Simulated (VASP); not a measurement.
# CsSnBr3 (Pm-3m) in VASP: relaxation of cell and atoms with PBEsol

Aim: the relaxation of cell and atoms of CsSnBr3 with PBEsol.

Everything below comes from runs of VASP 6.6.1. Logs are shortened: lines on timing, memory, paths and dates and some standing lists are left out, and cuts for length are marked.

### 1 The cell of the first run

Symmetry: Pm-3m, No. 221, cubic system. Conventional cell: a = 5.782 Å, b = 5.782 Å, c = 5.782 Å, α = 90.00°, β = 90.00°, γ = 90.00°. Cs (site symmetry m-3m) has 12 Br at 4.09 Å and 8 Sn at 5.01 Å within 5.4 Å. Sn (site symmetry m-3m) has 6 Br at 2.89 Å within 3.8 Å. Within 3.8 Å of Br (site symmetry 4/mmm) lie 2 Sn at 2.89 Å.

### 2 Relaxation of cell and atoms, PBEsol, target pressure -1 GPa, at which the enthalpy is minimised

INCAR

```
SYSTEM = CsSnBr3
PREC     = Accurate       ! precision mode
ENCUT    = 500            ! plane-wave cutoff, eV
EDIFF    = 1E-7           ! SCF threshold, eV
ISMEAR   = 0              ! smearing method
SIGMA    = 0.01           ! smearing width, eV
LREAL    = .False.        ! projectors in reciprocal space
LASPH    = .True.         ! aspherical terms in the spheres
NELM     = 120            ! most SCF steps
ALGO     = Normal         ! electronic algorithm
ISIF     = 3              ! what is computed and relaxed
LWAVE    = .False.        ! write WAVECAR
LCHARG   = .False.        ! write CHGCAR
GGA      = PS             ! functional
IBRION   = 2              ! ionic algorithm
NSW      = 70             ! ionic steps
EDIFFG   = -0.008         ! ionic threshold
PSTRESS  = -10.0        
GGA_COMPAT= .False.      
NELMIN   = 4
```

KPOINTS

```
regular mesh
0
Gamma
  6 6 6
  0 0 0
```

POSCAR

```
CsSnBr3
1.0
    5.7821799548      0.0000000000      0.0000000000
    0.0000000000      5.7821799548      0.0000000000
    0.0000000000      0.0000000000      5.7821799548
Cs Sn Br
1 1 3
Direct
    0.0000000000      0.0000000000      0.0000000000
    0.5000000000      0.5000000000      0.5000000000
    0.5000000000      0.0000000000      0.5000000000
    0.5000000000      0.5000000000      0.0000000000
    0.0000000000      0.5000000000      0.5000000000
```

Potentials or basis: VASP PAW PBE potentials, release 64 (Cs_sv, Sn_d, Br).

Command:

```console
$ cat potpaw_PBE.64/Cs_sv/POTCAR potpaw_PBE.64/Sn_d/POTCAR potpaw_PBE.64/Br/POTCAR > POTCAR
$ mpirun -np 1 vasp_std > vasp.out
```

OUTCAR:

```text
SYSTEM = CsSnBr3
   PREC = Accurate
   ENCUT = 500
   EDIFF = 1E-7
   ISMEAR = 0
   LREAL = .False.
   LASPH = .True.
   NELM = 120
   ISIF = 3
   GGA = PS
   IBRION = 2
   NSW = 70
   EDIFFG = -0.008
   PSTRESS = -10.0
   NELMIN = 4

 ion  position               nearest neighbor table
   1  0.000  0.000  0.000-
   2  0.500  0.500  0.500-   3 2.89   4 2.89   5 2.89   4 2.89   3 2.89   5 2.89
   3  0.500  0.000  0.500-   2 2.89   2 2.89
   4  0.500  0.500  0.000-   2 2.89   2 2.89
   5  0.000  0.500  0.500-   2 2.89   2 2.89

  LATTYP: Found a simple cubic cell.
 ALAT       =     5.7821799548

  Lattice vectors:

 A1 = (   5.7821799548,   0.0000000000,   0.0000000000)
 A2 = (   0.0000000000,   5.7821799548,   0.0000000000)
 A3 = (   0.0000000000,   0.0000000000,   5.7821799548)

Analysis of symmetry for initial positions (statically):
=====================================================================
 Subroutine PRICEL returns:
 Original cell was already a primitive cell.

 Routine SETGRP: Setting up the symmetry group for a
 simple cubic supercell.

 Subroutine GETGRP returns: Found 48 space group operations
 (whereof 48 operations were pure point group operations)
 out of a pool of 48 trial point group operations.

The static configuration has the point symmetry O_h .

Analysis of symmetry for dynamics (positions and initial velocities):
=====================================================================
 Subroutine PRICEL returns:
 Original cell was already a primitive cell.

 Routine SETGRP: Setting up the symmetry group for a
 simple cubic supercell.

 Subroutine GETGRP returns: Found 48 space group operations
 (whereof 48 operations were pure point group operations)
 out of a pool of 48 trial point group operations.

The dynamic configuration has the point symmetry O_h .

 Subroutine INISYM returns: Found 48 space group operations
 (whereof 48 operations are pure point group operations),
 and found     1 'primitive' translations

----------------------------------------------------------------------------------------

                                     Primitive cell

  volume of cell :     193.3191

  direct lattice vectors                    reciprocal lattice vectors
     5.782179955  0.000000000  0.000000000     0.172945154  0.000000000  0.000000000
[... 71 lines left out ...]
   total plane-waves  NPLWV =  74088
   dimension x,y,z NGX =    42 NGY =   42 NGZ =   42
   dimension x,y,z NGXF=    84 NGYF=   84 NGZF=   84
   ions per type =               1   1   3
   NGX,Y,Z   is equivalent  to a cutoff of  12.08, 12.08, 12.08 a.u.
   NGXF,Y,Z  is equivalent  to a cutoff of  24.15, 24.15, 24.15 a.u.
 SYSTEM =  CsSnBr3
   PREC   = accura    normal or accurate (medium, high low for compatibility)
   ISTART =      0    job   : 0-new  1-cont  2-samecut
   ICHARG =      2    charge: 1-file 2-atom 10-const
   ISPIN  =      1    spin polarized calculation?
   LNONCOLLINEAR =      F non collinear calculations
   LSORBIT =      F    spin-orbit coupling
   LASPH  =      T    aspherical Exc in radial PAW
   ENCUT  =  500.0 eV  36.75 Ry    6.06 a.u.  10.54 10.54 10.54*2*pi/ulx,y,z
   NELM   =    120;   NELMIN=  4; NELMDL= -5     # of ELM steps
   EDIFF  = 0.1E-06   stopping-criterion for ELM
   LREAL  =      F    real-space projection
   EDIFFG = -.8E-02   stopping-criterion for IOM
   NSW    =     70    number of steps for IOM
   IBRION =      2    ionic relax: 0-MD 1-quasi-New 2-CG
   NFREE  =      1    steps in history (QN), initial steepest desc. (CG)
   ISIF   =      3    stress and relaxation
   ISYM   =      2    0-nonsym 1-usesym 2-fastsym
   POTIM  = 0.5000    time-step for ionic-motion
   TEBEG  =    0.0;   TEEND  =   0.0 temperature during run
   PSTRESS=  -10.0 pullay stress
   NELECT =      44.0000    total number of electrons
   NUPDOWN=      -1.0000    fix difference up-down
   EMIN   =  10.00;   EMAX   =-10.00  energy-range for DOS
   EFERMI =   0.00;   METHOD = LEGACY
   ISMEAR =     0;   SIGMA  =   0.01  broadening in eV -4-tet -1-fermi 0-gaus
   EFERMI_NEDOS =   21; number of points for ismear=-14 and -15
   IALGO  =     38    algorithm
   IMIX   =      4    mixing-type and parameters
     AMIX     =   0.40;   BMIX     =  1.00
     AMIX_MAG =   1.60;   BMIX_MAG =  1.00
  volume/ion in A,a.u.               =      38.66       260.92
  Fermi-wavevector in a.u.,A,eV,Ry     =   0.999541  1.888859 13.593350  0.999083
  Thomas-Fermi vector in A             =   2.131838
   LORBIT       =      0    0 simple, 1 ext, 2 COOP (PROOUT), +10 PAW based schemes
   GGA     = PS    functional components
   LHFCALC =     F    Hartree Fock is set to
   AEXX    =    0.0000 exact exchange contribution
   IVDW    =     0    specifies the selected vdW correction
   LEPSILON=     F    determine dielectric tensor
   LRPA    =     F    only Hartree local field effects (RPA)
 conjugate gradient relaxation of ions
 non-spin polarized calculation
 Gauss-broadening in eV      SIGMA  =   0.01
  energy-cutoff  :      500.00
  volume of cell :      193.32
 maximum number of plane-waves:      4945
   NGX = 21   NGY = 21   NGZ = 21

--------------------------------------- Ionic step        1  -------------------------------------------

 number of electron      44.0000003 magnetization

 Free energy of the ion-electron system (eV)
  ---------------------------------------------------
  ext. energy  EPLUGINS =         0.00000000
  ---------------------------------------------------
  free energy    TOTEN  =       -16.80705656 eV

  energy without entropy =      -16.80705656  energy(sigma->0) =      -16.80705656

------------------------ aborting loop because EDIFF is reached ----------------------------------------

  FORCE on cell =-STRESS in cart. coord.  units (eV):
  Direction    XX          YY          ZZ          XY          YZ          ZX
  --------------------------------------------------------------------------------------
  -------------------------------------------------------------------------------------
  Total       -0.2191952     -0.2191952     -0.2191952     -0.0000000      0.0000000     -0.0000000
  in kB       -1.8166313     -1.8166313     -1.8166313     -0.0000000      0.0000000     -0.0000000
  external PRESSURE =       8.1833687 kB  Pullay stress =     -10.0000000 kB
[... 69 lines left out ...]
--------------------------------------- Ionic step        3  -------------------------------------------

 number of electron      43.9999999 magnetization

 Free energy of the ion-electron system (eV)
  ---------------------------------------------------
  ext. energy  EPLUGINS =         0.00000000
  ---------------------------------------------------
  free energy    TOTEN  =       -16.77503981 eV

  energy without entropy =      -16.77503981  energy(sigma->0) =      -16.77503981

 E-fermi :   1.9932     XC(G=0):  -7.7806

 val. band max:        1.8812029340   @ k =   0.5000   0.5000   0.5000
 cond. band min:       2.3682519771   @ k =   0.5000   0.5000   0.5000
 fundamental gap:      0.4870490431
 Fermi energy:         1.9931800295

 k-point     1 :       0.0000    0.0000    0.0000
  band No.  band energies     occupation
      1     -20.2626      2.00000
      2     -20.1455      2.00000
      3     -20.1455      2.00000
      4     -20.1187      2.00000
      5     -20.1187      2.00000
      6     -20.1187      2.00000
[... 605 lines left out ...]
  energy  without entropy=      -16.7750398150  energy(sigma->0) =      -16.77503981

  enthalpy is  TOTEN    =       -18.0337615425 eV   P V=       -1.2587217275

 reached required accuracy - stopping structural energy minimisation
```

CONTCAR:

```text
CsSnBr3
   1.00000000000000
     5.8642629705082516    0.0000000000000000   -0.0000000000000000
    -0.0000000000000000    5.8642629705082516    0.0000000000000000
    -0.0000000000000000    0.0000000000000000    5.8642629705082516
  Cs              Sn              Br
     1     1     3
Direct
     0.0000000000000000    0.0000000000000000    0.0000000000000000
     0.5000000000000000    0.5000000000000000    0.5000000000000000
     0.5000000000000000    0.0000000000000000    0.5000000000000000
     0.5000000000000000    0.5000000000000000    0.0000000000000000
     0.0000000000000000    0.5000000000000000    0.5000000000000000

  0.00000000E+00  0.00000000E+00  0.00000000E+00
  0.00000000E+00  0.00000000E+00  0.00000000E+00
  0.00000000E+00  0.00000000E+00  0.00000000E+00
  0.00000000E+00  0.00000000E+00  0.00000000E+00
  0.00000000E+00  0.00000000E+00  0.00000000E+00
```

It took 5 min on 1 thread of Oxide Virtual Turin-like, shared host; peak memory 0.3 GiB.

What came out:

| Quantity | Value |
| --- | --- |
| Free energy | -16.7750 eV |
| Relaxed volume | 40.33 Å³/atom |
| Relaxed cell | a = 5.864 Å, b = 5.864 Å, c = 5.864 Å, α = 90.00°, β = 90.00°, γ = 90.00° |
| Space group after relaxing (to 0.1 Å) | Pm-3m (No. 221) |
| Energy change on relaxing (the run minimises the enthalpy) | +6.4 meV/atom |
| Ionic steps | 3 |
| Pressure after relaxing | -1.0 GPa |
| Band gap on the k mesh | 0.49 eV |

The path:
| step | energy change (eV) | largest force (eV/Å) | pressure (GPa) | volume (Å³) |
| --- | --- | --- | --- | --- |
| 1 | 0.0000 | 0.0000 | -0.18 | 193.32 |
| 2 | 0.0167 | 0.0000 | -0.76 | 198.90 |
| 3 | 0.0320 | 0.0000 | -1.01 | 201.67 |

Final structure:
```
CELL_PARAMETERS angstrom
5.86426 0.00000 0.00000
0.00000 5.86426 0.00000
0.00000 0.00000 5.86426
ATOMIC_POSITIONS crystal
Cs 0.00000 0.00000 0.00000
Sn 0.50000 0.50000 0.50000
Br 0.50000 0.00000 0.50000
Br 0.50000 0.50000 0.00000
Br 0.00000 0.50000 0.50000
```

Levels at points of the mesh, in eV from the valence-band top:
| k point | band 20 | band 21 | band 22 | band 23 | band 24 | band 25 |
| --- | --- | --- | --- | --- | --- | --- |
| (0.00, 0.00, 0.00) | -2.76 | -2.76 | -2.76 | 2.21 | 3.33 | 3.33 |
| (0.50, 0.00, 0.00) | -2.87 | -2.87 | -1.93 | 1.47 | 3.67 | 4.27 |
| (0.50, 0.50, 0.00) | -3.14 | -2.40 | -0.94 | 1.02 | 1.02 | 3.90 |
| (0.50, 0.50, 0.50) | -2.39 | -2.39 | 0.00 | 0.49 | 0.49 | 0.49 |

Caveat: the cell is relaxed towards a set pressure, so the run minimises the enthalpy, not the energy; semilocal functionals underestimate gaps, and a narrow one can read as zero; the PAW data sets were made with another functional, which shifts forces and pressure a little; spin-orbit coupling is left out, which moves the levels of the heavy elements.
